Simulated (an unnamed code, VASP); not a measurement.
## Te2Mo in VASP and in the unnamed code

```
Mo Te
1.0
     3.77581    0.00000    0.00000
    -1.88791    3.26995    0.00000
     0.00000    0.00000   32.00000
Mo Te
1 2
Direct
  0.00000 0.00000 0.50000
  0.33333 0.66667 0.55539
  0.33333 0.66667 0.44461
```

Alike in both runs: task single point; functional PBE; dispersion D3(BJ); k mesh 6 × 6 × 1; occupations gaussian, width 0.1 eV; no spin polarisation.

|  | VASP | unnamed code |
| --- | --- | --- |
| version | VASP 6.6.1 | unnamed code |
| potentials or method | VASP PAW PBE potentials, release 64 (Mo_sv, Te), cutoff 400 eV | scalar-relativistic, plane waves, PAW |
| valence electrons in the cell | 26 | 46 |

|  | VASP | unnamed code | unnamed code less VASP |
| --- | --- | --- | --- |
| gap on the k mesh at the Fermi level (eV) | 0.67 | 0.68 | +0.008 |
| least direct gap on the mesh (eV) | 0.72 | 0.72 | +0.001 |
| rms of the force components (eV/Å) | 0.250 | 0.256 | +0.0064 |

Atom by atom the forces differ by 0.006 eV/Å (rms over components). VASP's potentials hold 26 valence electrons a cell and the unnamed code's 46, so a difference there can come from the potentials and not from the codes. The unnamed code's warnings: dispersion switch in reach.

Neither program's run includes spin-orbit coupling.

How long it took:

|  | VASP | unnamed code |
| --- | --- | --- |
| wall time | not given | 7.3 s |
| run on | 1 core | 1 thread |
| processor | AMD EPYC 9R45 (Zen 5) | Arm Neoverse V2 |
| launch command | `mpirun -np 1 vasp_std > vasp.out` | `dft run input.yaml --threads 1 --pin off --max-ram 3072MiB --backend cpu --events-out ev --progress --plain --runs-dir out` |

Each run was timed once on a shared host, so it is rough. A run may also have computed things that aren't shown. The unnamed code was a development build.
